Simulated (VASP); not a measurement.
# As in VASP: single point with PBE

Aim: the single point of As with PBE.

Everything below comes from runs of VASP 6.6.1. Logs are shortened: lines on timing, memory, paths and dates and some standing lists are left out, and cuts for length are marked.

## Step 1: The cell of the first run

The cell holds a slab with vacuum, 2 atoms: a = 3.677 Å, b = 3.677 Å, c = 22.620 Å, α = 90.00°, β = 90.00°, γ = 120.00°.

## Step 2: Single point, PBE

INCAR

```
PREC = Accurate ; ENCUT = 400
EDIFF = 1E-6 ; ISMEAR = 0
SIGMA = 0.04 ; LREAL = F
LASPH = T ; NELM = 120
ALGO = Normal ; ISIF = 2
LWAVE = F ; LCHARG = T
LDIPOL = T ; IDIPOL = 3
DIPOL = 0.5 0.5 0.646 ; GGA = PE
LELF = T ; LVHAR = T
LVACPOTAV = T ; NBANDS = 12
GGA_COMPAT = F ; NELMDL = -8
```

KPOINTS

```
regular mesh
0
Gamma
  12 12 1
```

POSCAR

```
As
1.0
    3.6765774282      0.0000000000      0.0000000000
   -1.8382887141      3.1840094518      0.0000000000
    0.0000000000      0.0000000000     22.6200000000
As
2
Direct
    0.0000000000      0.0000000000      0.6154436544
    0.6666666667      0.3333333333      0.6761195745
```

Potentials or basis: VASP PAW PBE potentials, release 64 (As).

On the command line:

```bash
$ cat potpaw_PBE.64/As/POTCAR > POTCAR
$ mpirun -np 1 vasp_std > vasp.out
```

OUTCAR:

```text
PREC = Accurate
   ENCUT = 400
   EDIFF = 1E-6
   ISMEAR = 0
   LREAL = F
   LASPH = T
   NELM = 120
   ISIF = 2
   GGA = PE
   NELMDL = -8

 ion  position               nearest neighbor table
   1  0.000  0.000  0.615-   2 2.53   2 2.53   2 2.53
   2  0.667  0.333  0.676-   1 2.53   1 2.53   1 2.53

  LATTYP: Found a hexagonal cell.
 ALAT       =     3.6765774282
 C/A-ratio  =     6.1524612066

  Lattice vectors:

 A1 = (   3.6765774282,   0.0000000000,   0.0000000000)
 A2 = (  -1.8382887141,   3.1840094518,   0.0000000000)
 A3 = (   0.0000000000,   0.0000000000,  22.6200000000)

Analysis of symmetry for initial positions (statically):
=====================================================================
 Subroutine PRICEL returns:
 Original cell was already a primitive cell.

 Routine SETGRP: Setting up the symmetry group for a
 hexagonal supercell.

 Subroutine GETGRP returns: Found 12 space group operations
 (whereof  6 operations were pure point group operations)
 out of a pool of 24 trial point group operations.

The static configuration has the point symmetry C_3v.
 The point group associated with its full space group is D_3d.

Analysis of symmetry for dynamics (positions and initial velocities):
=====================================================================
 Subroutine PRICEL returns:
 Original cell was already a primitive cell.

 Routine SETGRP: Setting up the symmetry group for a
 hexagonal supercell.

 Subroutine GETGRP returns: Found 12 space group operations
 (whereof  6 operations were pure point group operations)
 out of a pool of 24 trial point group operations.

The dynamic configuration has the point symmetry C_3v.
 The point group associated with its full space group is D_3d.

 Subroutine INISYM returns: Found 12 space group operations
 (whereof  6 operations are pure point group operations),
 and found     1 'primitive' translations

----------------------------------------------------------------------------------------

                                     Primitive cell

  volume of cell :     264.7955

  direct lattice vectors                    reciprocal lattice vectors
     3.676577428  0.000000000  0.000000000     0.271992096  0.157034710  0.000000000
    -1.838288714  3.184009452  0.000000000     0.000000000  0.314069419  0.000000000
     0.000000000  0.000000000 22.620000000     0.000000000  0.000000000  0.044208665

  length of vectors
     3.676577428  3.676577428 22.620000000     0.314069419  0.314069419  0.044208665

  position of ions in fractional coordinates (direct lattice)
     0.000000000  0.000000000  0.615443654
     0.666666667  0.333333333  0.676119574

  ion indices of the primitive-cell ions
   primitive index   ion index
                 1           1
                 2           2

----------------------------------------------------------------------------------------

 KPOINTS: regular mesh

Automatic generation of k-mesh.
 Grid dimensions read from file:
 generate k-points for:   12   12    1

 Generating k-lattice:

  Cartesian coordinates                     Fractional coordinates (reciprocal lattice)
     0.022666008  0.013086226  0.000000000     0.083333333 -0.000000000  0.000000000
     0.000000000  0.026172452  0.000000000     0.000000000  0.083333333  0.000000000
     0.000000000  0.000000000  0.044208665     0.000000000  0.000000000  1.000000000

  Length of vectors
     0.026172452  0.026172452  0.044208665

  Shift w.r.t. Gamma in fractional coordinates (k-lattice)
     0.000000000  0.000000000  0.000000000

 Subroutine IBZKPT returns following result:
 ===========================================

 Found     19 irreducible k-points:

 Following reciprocal coordinates:
            Coordinates               Weight
  0.000000  0.000000  0.000000      1.000000
  0.083333 -0.000000  0.000000      6.000000
  0.166667  0.000000  0.000000      6.000000
  0.250000 -0.000000  0.000000      6.000000
  0.333333  0.000000  0.000000      6.000000
  0.416667  0.000000  0.000000      6.000000
[... 11 lines left out ...]
  0.333333  0.250000  0.000000     12.000000
  0.333333  0.333333  0.000000      2.000000
   k-points           NKPTS =     19   k-points in BZ     NKDIM =     19   number of bands    NBANDS=     12
   number of dos      NEDOS =    301   number of ions     NIONS =      2
   total plane-waves  NPLWV =  86400
   dimension x,y,z NGX =    24 NGY =   24 NGZ =  150
   dimension x,y,z NGXF=    48 NGYF=   48 NGZF=  300
   ions per type =               2
   NGX,Y,Z   is equivalent  to a cutoff of  10.85, 10.85, 11.02 a.u.
   NGXF,Y,Z  is equivalent  to a cutoff of  21.70, 21.70, 22.05 a.u.
 SYSTEM =  unknown system
   PREC   = accura    normal or accurate (medium, high low for compatibility)
   ISTART =      0    job   : 0-new  1-cont  2-samecut
   ICHARG =      2    charge: 1-file 2-atom 10-const
   ISPIN  =      1    spin polarized calculation?
   LNONCOLLINEAR =      F non collinear calculations
   LSORBIT =      F    spin-orbit coupling
   LASPH  =      T    aspherical Exc in radial PAW
   ENCUT  =  400.0 eV  29.40 Ry    5.42 a.u.   6.00  6.00 36.89*2*pi/ulx,y,z
   NELM   =    120;   NELMIN=  2; NELMDL= -8     # of ELM steps
   EDIFF  = 0.1E-05   stopping-criterion for ELM
   LREAL  =      F    real-space projection
   EDIFFG = 0.1E-04   stopping-criterion for IOM
   NSW    =      0    number of steps for IOM
   IBRION =     -1    ionic relax: 0-MD 1-quasi-New 2-CG
   NFREE  =      0    steps in history (QN), initial steepest desc. (CG)
   ISIF   =      2    stress and relaxation
   ISYM   =      2    0-nonsym 1-usesym 2-fastsym
   POTIM  = 0.5000    time-step for ionic-motion
   TEBEG  =    0.0;   TEEND  =   0.0 temperature during run
   PSTRESS=    0.0 pullay stress
   NELECT =      10.0000    total number of electrons
   NUPDOWN=      -1.0000    fix difference up-down
   EMIN   =  10.00;   EMAX   =-10.00  energy-range for DOS
   EFERMI =   0.00;   METHOD = LEGACY
   ISMEAR =     0;   SIGMA  =   0.04  broadening in eV -4-tet -1-fermi 0-gaus
   EFERMI_NEDOS =   21; number of points for ismear=-14 and -15
   IALGO  =     38    algorithm
   IMIX   =      4    mixing-type and parameters
     AMIX     =   0.40;   BMIX     =  1.00
     AMIX_MAG =   1.60;   BMIX_MAG =  1.00
  volume/ion in A,a.u.               =     132.40       893.46
  Fermi-wavevector in a.u.,A,eV,Ry     =   0.549252  1.037935  4.104568  0.301677
  Thomas-Fermi vector in A             =   1.580300
   LORBIT       =      0    0 simple, 1 ext, 2 COOP (PROOUT), +10 PAW based schemes
   GGA     = PE    functional components
   LHFCALC =     F    Hartree Fock is set to
   AEXX    =    0.0000 exact exchange contribution
   IVDW    =     0    specifies the selected vdW correction
   LEPSILON=     F    determine dielectric tensor
   LRPA    =     F    only Hartree local field effects (RPA)
 non-spin polarized calculation
 Gauss-broadening in eV      SIGMA  =   0.04
  energy-cutoff  :      400.00
  volume of cell :      264.80
 maximum number of plane-waves:      4884
 NGX is ok and might be reduce to    24

 dipolmoment           0.000000      0.000000     -0.000000 electrons x Angstroem

 number of electron      10.0000000 magnetization

 dipolmoment           0.000000      0.000000      0.000002 electrons x Angstroem

 Free energy of the ion-electron system (eV)
  ---------------------------------------------------
  ext. energy  EPLUGINS =         0.00000000
  ---------------------------------------------------
  free energy    TOTEN  =        -9.31823646 eV

  energy without entropy =       -9.31823646  energy(sigma->0) =       -9.31823646

 E-fermi :  -3.7814     XC(G=0):  -2.2762

 val. band max:       -4.0024649199   @ k =   0.0000   0.0000   0.0000
 cond. band min:      -2.2323890393   @ k =   0.0000   0.0000   0.0000
 fundamental gap:      1.7700758806
 Fermi energy:        -3.7813754017

 k-point     1 :       0.0000    0.0000    0.0000
  band No.  band energies     occupation
      1     -17.0402      2.00000
      2     -10.8417      2.00000
      3      -4.1469      2.00000
      4      -4.0025      2.00000
      5      -4.0025      2.00000
      6      -2.2324      0.00000
      7      -0.4917      0.00000
      8      -0.4917      0.00000
      9       1.1063      0.00000
     10       1.3161      0.00000
     11       1.9025      0.00000
     12       2.3478      0.00000

 k-point     2 :       0.0833   -0.0000    0.0000
  band No.  band energies     occupation
      1     -16.9532      2.00000
      2     -10.8455      2.00000
      3      -4.8407      2.00000
      4      -4.1910      2.00000
      5      -4.1124      2.00000
      6      -1.5785      0.00000
      7      -0.6149      0.00000
      8      -0.2898      0.00000
      9       1.2209      0.00000
     10       1.4223      0.00000
     11       2.0053      0.00000
     12       2.4521      0.00000

 k-point     3 :       0.1667    0.0000    0.0000
  band No.  band energies     occupation
      1     -16.6947      2.00000
      2     -10.9049      2.00000
      3      -6.0383      2.00000
      4      -4.6140      2.00000
      5      -4.0502      2.00000
      6      -1.6964      0.00000
      7      -0.0095      0.00000
      8       0.1234      0.00000
      9       1.5249      0.00000
     10       1.7333      0.00000
     11       2.2987      0.00000
     12       2.7519      0.00000
[... 211 lines left out ...]
 k-point    18 :       0.3333    0.2500    0.0000
  band No.  band energies     occupation
      1     -14.3013      2.00000
      2     -13.1396      2.00000
      3      -7.8104      2.00000
      4      -6.1341      2.00000
      5      -5.2626      2.00000
      6      -1.4164      0.00000
      7       0.2901      0.00000
      8       0.7396      0.00000
      9       3.7828      0.00000
     10       4.4659      0.00000
     11       4.6623      0.00000
     12       5.0071      0.00000

 k-point    19 :       0.3333    0.3333    0.0000
  band No.  band energies     occupation
      1     -13.7098      2.00000
      2     -13.7098      2.00000
      3      -8.0215      2.00000
      4      -5.6839      2.00000
      5      -5.6839      2.00000
      6      -1.6364      0.00000
      7       0.7278      0.00000
      8       0.7278      0.00000
      9       4.2139      0.00000
     10       4.8062      0.00000
     11       4.8062      0.00000
     12       5.6414      0.00000

------------------------ aborting loop because EDIFF is reached ----------------------------------------

  FORCE on cell =-STRESS in cart. coord.  units (eV):
  Direction    XX          YY          ZZ          XY          YZ          ZX
  --------------------------------------------------------------------------------------
  -------------------------------------------------------------------------------------
  Total       -0.7526541     -0.7526541      0.0962911      0.0000000      0.0000000     -0.0000000
  in kB       -4.5540241     -4.5540241      0.5826210      0.0000000      0.0000000     -0.0000000
  external PRESSURE =      -2.8418091 kB  Pullay stress =       0.0000000 kB

 VOLUME and BASIS-vectors are now :
 -----------------------------------------------------------------------------
  energy-cutoff  :      400.00
  volume of cell :      264.80
      direct lattice vectors                 reciprocal lattice vectors
     3.676577428  0.000000000  0.000000000     0.271992096  0.157034710  0.000000000
    -1.838288714  3.184009452  0.000000000     0.000000000  0.314069419  0.000000000
     0.000000000  0.000000000 22.620000000     0.000000000  0.000000000  0.044208665

 POSITION                                       TOTAL-FORCE (eV/Angst)
 -----------------------------------------------------------------------------------
      0.00000      0.00000     13.92134        -0.000000      0.000000     -0.074923
      1.83829      1.06134     15.29382         0.000000     -0.000000      0.074923
 -----------------------------------------------------------------------------------
    total drift:                                0.000000      0.000000      0.000023

  FREE ENERGIE OF THE ION-ELECTRON SYSTEM (eV)
  ---------------------------------------------------
  free  energy   TOTEN  =        -9.3182364583 eV

  energy  without entropy=       -9.3182364583  energy(sigma->0) =       -9.31823646

 vacuum level on the upper side and lower side of the slab         1.607         1.607
```

It took 51 s on 1 thread of Intel Xeon 8481C, shared host; peak memory 0.27 GiB.

What came out:

```
Free energy            : -9.3182 eV
Largest force          : 0.075 eV/Å
Band gap on the k mesh : 1.77 eV
```

Forces in eV/Å, atoms in the order of the input:
```
As   0.000  0.000 -0.075
As   0.000  0.000  0.075
```
